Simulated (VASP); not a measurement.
Write the native input for VASP 6.6.1 that does the following.

- Task: single point
- Functional: PBEsol
- Potentials or basis: VASP PAW PBE potentials, release 64 (Bi_d, Te)
- Cutoff: 500 eV
- k mesh: 10 × 10 × 10
- Occupations: gaussian, width 0.15 eV
- Spin: no spin polarisation
- Dipole correction: no
- Further INCAR settings: ALGO = Normal; EDIFF = 1e-06; NBANDS = 18

The structure of BiTe lies in POSCAR:

```
BiTe
1.0
   -0.0017166714      3.3073690675      3.4337221689
    3.2358499621      0.0262290944      3.4057764031
    3.1912311556      3.2348044952      0.0708479009
Bi Te
1 1
Direct
   -0.0118313062      0.0176712599      0.0079120004
    0.5118313062      0.4823287401      0.4920879996
```

This cell differs from its parent crystal: atoms moved at random and the cell strained at random.

These files were run (other wordings do the same):

INCAR

```
SYSTEM = BiTe
PREC = Accurate ; ENCUT = 500
EDIFF = 1E-6 ; ISMEAR = 0
SIGMA = 0.15 ; LREAL = .False.
LASPH = .True. ; NELM = 120
ALGO = Normal ; ISIF = 2
LWAVE = .False. ; LCHARG = .False.
GGA = PS ; NBANDS = 18
GGA_COMPAT = .False.
```

KPOINTS

```
Automatic mesh
0
Gamma
  10 10 10
  0 0 0
```

Potentials or basis: VASP PAW PBE potentials, release 64 (Bi_d, Te).

Launch:

```bash
$ cat potpaw_PBE.64/Bi_d/POTCAR potpaw_PBE.64/Te/POTCAR > POTCAR
$ mpirun -np 1 vasp_std > vasp.out
```

It gave:

| Item | Value |
| --- | --- |
| Pressure | -2.9 GPa |
| Largest force | 0.386 eV/Å |
| Band gap on the k mesh | zero (an odd number of electrons rules out a gap without spin polarisation) |

Caveat: the cell differs from its parent crystal (atoms moved at random and the cell strained at random); the PAW data sets were made with another functional, which shifts forces and pressure a little; spin-orbit coupling is left out, which moves the levels of the heavy elements; an odd number of electrons without spin polarisation forces a metal; a magnetic or distorted state may lie lower.

Wall time 7 min on 1 thread of Oxide Virtual Turin-like Processor (shared host), peak memory 0.65 GiB.
